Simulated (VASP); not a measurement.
# Ru (P6_3/mmc) in VASP: notebook

The runs below take Ru through electric field gradients, with LDA, PBEsol.

All numbers are computed with VASP 6.6.1; they aren't measurements. Logs are shortened: lines on timing, memory, paths and dates and some standing lists are left out, and cuts for length are marked.

**1. The cell of the first run**

It takes space group P6_3/mmc (No. 194, hexagonal). Conventional cell: a = 2.706 Å, b = 2.706 Å, c = 4.282 Å, α = 90.00°, β = 90.00°, γ = 120.00°. Within 3.5 Å of Ru (site symmetry -6m2) lie 12 Ru at 2.65 to 2.71 Å.

**2. Electric field gradients, LDA**

Input file INCAR:

```
ALGO     = Normal         # electronic algorithm
EDIFF    = 1E-8           # SCF threshold, eV
ENCUT    = 400            # plane-wave cutoff, eV
GGA      = CA             # functional
GGA_COMPAT= False        
ISIF     = 2              # what is computed and relaxed
ISMEAR   = -1             # smearing method
LASPH    = True           # aspherical terms in the spheres
LCHARG   = False          # write CHGCAR
LEFG     = True         
LREAL    = False          # projectors in reciprocal space
LWAVE    = False          # write WAVECAR
NBANDS   = 21             # bands
NELM     = 120            # most SCF steps
PREC     = Accurate       # precision mode
SIGMA    = 0.05           # smearing width, eV
```

Input file KPOINTS:

```
k-points
0
Gamma
  14 14 8
```

Input file POSCAR:

```
Ru
1.0
    2.7058000000      0.0000000000      0.0000000000
   -1.3529000000      2.3432915376      0.0000000000
    0.0000000000      0.0000000000      4.2819000000
Ru
2
Direct
    0.3333333333      0.6666666667      0.2500000000
    0.6666666667      0.3333333333      0.7500000000
```

Potentials or basis: VASP PAW LDA potentials, release 64 (Ru_pv).

On the command line:

```
$ cat potpaw_LDA.64/Ru_pv/POTCAR > POTCAR
$ mpirun -np 1 vasp_std > vasp.out
```

OUTCAR:

```text
EDIFF = 1E-8
   ENCUT = 400
   GGA = CA
   ISIF = 2
   ISMEAR = -1
   LASPH = True
   LREAL = False
   NELM = 120
   PREC = Accurate

 ion  position               nearest neighbor table
   1  0.333  0.667  0.250-   2 2.65   2 2.65   2 2.65   2 2.65   2 2.65   2 2.65
   2  0.667  0.333  0.750-   1 2.65   1 2.65   1 2.65   1 2.65   1 2.65   1 2.65

  LATTYP: Found a hexagonal cell.
 ALAT       =     2.7058000000
 C/A-ratio  =     1.5824894671

  Lattice vectors:

 A1 = (   2.7058000000,   0.0000000000,   0.0000000000)
 A2 = (  -1.3529000000,   2.3432915376,   0.0000000000)
 A3 = (   0.0000000000,   0.0000000000,   4.2819000000)

Analysis of symmetry for initial positions (statically):
=====================================================================
 Subroutine PRICEL returns:
 Original cell was already a primitive cell.

 Routine SETGRP: Setting up the symmetry group for a
 hexagonal supercell.

 Subroutine GETGRP returns: Found 24 space group operations
 (whereof 12 operations were pure point group operations)
 out of a pool of 24 trial point group operations.

The static configuration has the point symmetry D_3d.
 The point group associated with its full space group is D_6h.

Analysis of symmetry for dynamics (positions and initial velocities):
=====================================================================
 Subroutine PRICEL returns:
 Original cell was already a primitive cell.

 Routine SETGRP: Setting up the symmetry group for a
 hexagonal supercell.

 Subroutine GETGRP returns: Found 24 space group operations
 (whereof 12 operations were pure point group operations)
 out of a pool of 24 trial point group operations.

The dynamic configuration has the point symmetry D_3d.
 The point group associated with its full space group is D_6h.

 Subroutine INISYM returns: Found 24 space group operations
 (whereof 12 operations are pure point group operations),
 and found     1 'primitive' translations

----------------------------------------------------------------------------------------

                                     Primitive cell

  volume of cell :      27.1493

  direct lattice vectors                    reciprocal lattice vectors
     2.705800000  0.000000000  0.000000000     0.369576465  0.213375072  0.000000000
    -1.352900000  2.343291538  0.000000000     0.000000000  0.426750144  0.000000000
     0.000000000  0.000000000  4.281900000     0.000000000  0.000000000  0.233541185

  length of vectors
     2.705800000  2.705800000  4.281900000     0.426750144  0.426750144  0.233541185

  position of ions in fractional coordinates (direct lattice)
     0.333333333  0.666666667  0.250000000
     0.666666667  0.333333333  0.750000000

  ion indices of the primitive-cell ions
   primitive index   ion index
                 1           1
                 2           2

----------------------------------------------------------------------------------------

 KPOINTS: k-points

Automatic generation of k-mesh.
 Grid dimensions read from file:
 generate k-points for:   14   14    8

 Generating k-lattice:

  Cartesian coordinates                     Fractional coordinates (reciprocal lattice)
     0.026398319  0.015241077  0.000000000     0.071428571  0.000000000  0.000000000
     0.000000000  0.030482153  0.000000000     0.000000000  0.071428571  0.000000000
     0.000000000  0.000000000  0.029192648     0.000000000  0.000000000  0.125000000

  Length of vectors
     0.030482153  0.030482153  0.029192648

  Shift w.r.t. Gamma in fractional coordinates (k-lattice)
     0.000000000  0.000000000  0.000000000

 Subroutine IBZKPT returns following result:
 ===========================================

 Found    120 irreducible k-points:

 Following reciprocal coordinates:
            Coordinates               Weight
  0.000000  0.000000  0.000000      1.000000
  0.071429  0.000000  0.000000      6.000000
  0.142857  0.000000  0.000000      6.000000
  0.214286  0.000000  0.000000      6.000000
  0.285714  0.000000  0.000000      6.000000
  0.357143  0.000000  0.000000      6.000000
[... 16 lines left out ...]
  0.285714  0.285714  0.000000      6.000000
  0.357143  0.285714  0.000000      6.000000
 [... further k-points ...]
   k-points           NKPTS =    120   k-points in BZ     NKDIM =    120   number of bands    NBANDS=     21
   number of dos      NEDOS =    301   number of ions     NIONS =      2
   total plane-waves  NPLWV =   9072
   dimension x,y,z NGX =    18 NGY =   18 NGZ =   28
   dimension x,y,z NGXF=    36 NGYF=   36 NGZF=   56
   ions per type =               2
   NGX,Y,Z   is equivalent  to a cutoff of  11.06, 11.06, 10.87 a.u.
   NGXF,Y,Z  is equivalent  to a cutoff of  22.12, 22.12, 21.74 a.u.
 SYSTEM =  unknown system
   PREC   = accura    normal or accurate (medium, high low for compatibility)
   ISTART =      0    job   : 0-new  1-cont  2-samecut
   ICHARG =      2    charge: 1-file 2-atom 10-const
   ISPIN  =      1    spin polarized calculation?
   LNONCOLLINEAR =      F non collinear calculations
   LSORBIT =      F    spin-orbit coupling
   LASPH  =      T    aspherical Exc in radial PAW
   ENCUT  =  400.0 eV  29.40 Ry    5.42 a.u.   4.41  4.41  6.98*2*pi/ulx,y,z
   NELM   =    120;   NELMIN=  2; NELMDL= -5     # of ELM steps
   EDIFF  = 0.1E-07   stopping-criterion for ELM
   LREAL  =      F    real-space projection
   EDIFFG = 0.1E-06   stopping-criterion for IOM
   NSW    =      0    number of steps for IOM
   IBRION =     -1    ionic relax: 0-MD 1-quasi-New 2-CG
   NFREE  =      0    steps in history (QN), initial steepest desc. (CG)
   ISIF   =      2    stress and relaxation
   ISYM   =      2    0-nonsym 1-usesym 2-fastsym
   POTIM  = 0.5000    time-step for ionic-motion
   TEBEG  =    0.0;   TEEND  =   0.0 temperature during run
   PSTRESS=    0.0 pullay stress
   NELECT =      28.0000    total number of electrons
   NUPDOWN=      -1.0000    fix difference up-down
   EMIN   =  10.00;   EMAX   =-10.00  energy-range for DOS
   EFERMI =   0.00;   METHOD = LEGACY
   ISMEAR =    -1;   SIGMA  =   0.05  broadening in eV -4-tet -1-fermi 0-gaus
   EFERMI_NEDOS =   21; number of points for ismear=-14 and -15
   IALGO  =     38    algorithm
   IMIX   =      4    mixing-type and parameters
     AMIX     =   0.40;   BMIX     =  1.00
     AMIX_MAG =   1.60;   BMIX_MAG =  1.00
  volume/ion in A,a.u.               =      13.57        91.61
  Fermi-wavevector in a.u.,A,eV,Ry     =   1.654022  3.125649 37.222674  2.735789
  Thomas-Fermi vector in A             =   2.742361
   LORBIT       =      0    0 simple, 1 ext, 2 COOP (PROOUT), +10 PAW based schemes
   GGA     = CA    functional components
   LHFCALC =     F    Hartree Fock is set to
   AEXX    =    0.0000 exact exchange contribution
   IVDW    =     0    specifies the selected vdW correction
   LEPSILON=     F    determine dielectric tensor
   LRPA    =     F    only Hartree local field effects (RPA)
 non-spin polarized calculation
  energy-cutoff  :      400.00
  volume of cell :       27.15
 maximum number of plane-waves:       512
 NGX is ok and might be reduce to    18

 number of electron      28.0000007 magnetization

 Free energy of the ion-electron system (eV)
  ---------------------------------------------------
  ext. energy  EPLUGINS =         0.00000000
  ---------------------------------------------------
  free energy    TOTEN  =       -21.35878747 eV

  energy without entropy =      -21.34240650  energy(sigma->0) =      -21.35059698

 E-fermi :  12.6894     XC(G=0): -14.3828

 val. band max:       12.6817502167   @ k =   0.0000   0.0000   0.3750
 cond. band min:      12.6896463742   @ k =   0.2857   0.1429   0.0000
 fundamental gap:      0.0078961575
 Fermi energy:        12.6894464985

 k-point     1 :       0.0000    0.0000    0.0000
  band No.  band energies     occupation
      1     -30.7687      2.00000
      2     -29.8138      2.00000
      3     -29.8138      2.00000
      4     -29.6412      2.00000
      5     -29.6412      2.00000
      6     -29.6059      2.00000
[... 13 lines left out ...]
     20      22.6786      0.00000
     21      22.9894      0.00000
[... 529 lines left out ...]
 k-point    24 :       0.3571    0.2857    0.0000
  band No.  band energies     occupation
      1     -30.4445      2.00000
      2     -30.2584      2.00000
      3     -30.2544      2.00000
      4     -30.1259      2.00000
      5     -30.0414      2.00000
      6     -30.0317      2.00000
[... 13 lines left out ...]
     20      22.6803      0.00000
     21      22.6804      0.00000

 [... further k-points ...]

------------------------ aborting loop because EDIFF is reached ----------------------------------------

  FORCE on cell =-STRESS in cart. coord.  units (eV):
  Direction    XX          YY          ZZ          XY          YZ          ZX
  --------------------------------------------------------------------------------------
  -------------------------------------------------------------------------------------
  Total       -1.9522327     -1.9522327     -2.3279745      0.0000000      0.0000000      0.0000000
  in kB     -115.2082600   -115.2082600   -137.3821378      0.0000000      0.0000000      0.0000000
  external PRESSURE =    -122.5995526 kB  Pullay stress =       0.0000000 kB

 VOLUME and BASIS-vectors are now :
 -----------------------------------------------------------------------------
  energy-cutoff  :      400.00
  volume of cell :       27.15
      direct lattice vectors                 reciprocal lattice vectors
     2.705800000  0.000000000  0.000000000     0.369576465  0.213375072  0.000000000
    -1.352900000  2.343291538  0.000000000     0.000000000  0.426750144  0.000000000
     0.000000000  0.000000000  4.281900000     0.000000000  0.000000000  0.233541185

 POSITION                                       TOTAL-FORCE (eV/Angst)
 -----------------------------------------------------------------------------------
     -0.00000      1.56219      1.07048         0.000000      0.000000      0.000000
      1.35290      0.78110      3.21143        -0.000000      0.000000      0.000000
 -----------------------------------------------------------------------------------
    total drift:                               -0.000000      0.000000     -0.000000

  FREE ENERGIE OF THE ION-ELECTRON SYSTEM (eV)
  ---------------------------------------------------
  free  energy   TOTEN  =       -21.3587874658 eV

  energy  without entropy=      -21.3424065005  energy(sigma->0) =      -21.35059698

 Electric field gradients (V/A^2)
---------------------------------------------------------------------
 ion       V_xx      V_yy      V_zz      V_xy      V_xz      V_yz
---------------------------------------------------------------------
   1       7.188     7.187   -14.375    -0.001     0.000    -0.000
   2       7.188     7.187   -14.375    -0.001    -0.000     0.000
---------------------------------------------------------------------

 Electric field gradients after diagonalization (V/A^2)
 (convention: |V_zz| > |V_xx| > |V_yy|)
----------------------------------------------------------------------
 ion       V_xx      V_yy      V_zz     asymmetry (V_yy - V_xx)/ V_zz
----------------------------------------------------------------------
   1       7.189     7.186   -14.375       0.000
   2       7.189     7.186   -14.375       0.000
----------------------------------------------------------------------

           NMR quadrupolar parameters

 Cq : quadrupolar parameter    Cq=e*Q*V_zz/h
 eta: asymmetry parameters     (V_yy - V_xx)/ V_zz
 Q  : nuclear electric quadrupole moment in mb (millibarn)
----------------------------------------------------------------------
 ion       Cq(MHz)       eta       Q (mb)
----------------------------------------------------------------------
   1      -0.035       0.000       1.000
   2      -0.035       0.000       1.000
----------------------------------------------------------------------
```

Run time: 40 s. Hardware: 1 thread of Intel Xeon 8481C, shared host; peak memory 0.14 GiB.

What came out:

| Quantity | Value |
| --- | --- |
| Free energy | -21.3588 eV |
| Pressure | -12.3 GPa |
| Band gap on the k mesh | zero (bands 14 and 15 overlap by 3.15 eV) |
| Largest electric field gradient by atom | Ru -14.4 V/Å² |

Stress tensor (GPa, compression positive):
```
-11.52   0.00   0.00
  0.00 -11.52   0.00
  0.00   0.00 -13.74
```

Electric field gradients, principal values (V/Å²):
```
atom  least  middle  greatest (by size)
1 Ru  7.186   7.189             -14.375
2 Ru  7.186   7.189             -14.375
```

Caveat: the cell stands under tension; without QUAD_EFG the Cq values of the log hold for a quadrupole moment of 1 mb, not for the nuclei.

(Part 1 of 2 ends here.)

The gap in the log of VASP goes by the Fermi energy; the results here count the filled bands.